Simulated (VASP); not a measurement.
A run of VASP 6.6.1 is set up as follows.

Contents of INCAR:

```
SYSTEM = Y
ALGO = Normal
EDIFF = 1E-6
ENCUT = 520
GGA = PE
ISIF = 2
ISMEAR = -1
LASPH = .TRUE.
LCHARG = .FALSE.
LREAL = .FALSE.
LWAVE = .FALSE.
NBANDS = 18
NELM = 80
PREC = Accurate
SIGMA = 0.1
```

The input KPOINTS:

```
k-points
0
G
  11 11 11
  0 0 0
```

The input POSCAR:

```
Y
1.0
    0.0000000000      3.4500413016      3.4500413016
    3.4500413016      0.0000000000      3.4500413016
    3.4500413016      3.4500413016      0.0000000000
Y
2
Direct
   -0.1250000000     -0.1250000000     -0.1250000000
    0.1250000000      0.1250000000      0.1250000000
```

Potentials or basis: VASP PAW PBE potentials, release 64 (Y_sv).

The run is started by

```sh
$ cat potpaw_PBE.64/Y_sv/POTCAR > POTCAR
$ mpirun -np 1 vasp_std > vasp.out
```

(1) Estimate the band gap on the k mesh.

(2) What does it give for the pressure?

Results:

(1) zero (bands 11 and 12 overlap by 0.67 eV).

(2) 0.9 GPa.

Time and hardware: the PBE single point behind this (2 atoms in its input) needed 75 s of wall time on one MPI rank of Intel Xeon 8481C. The host was shared with other jobs.
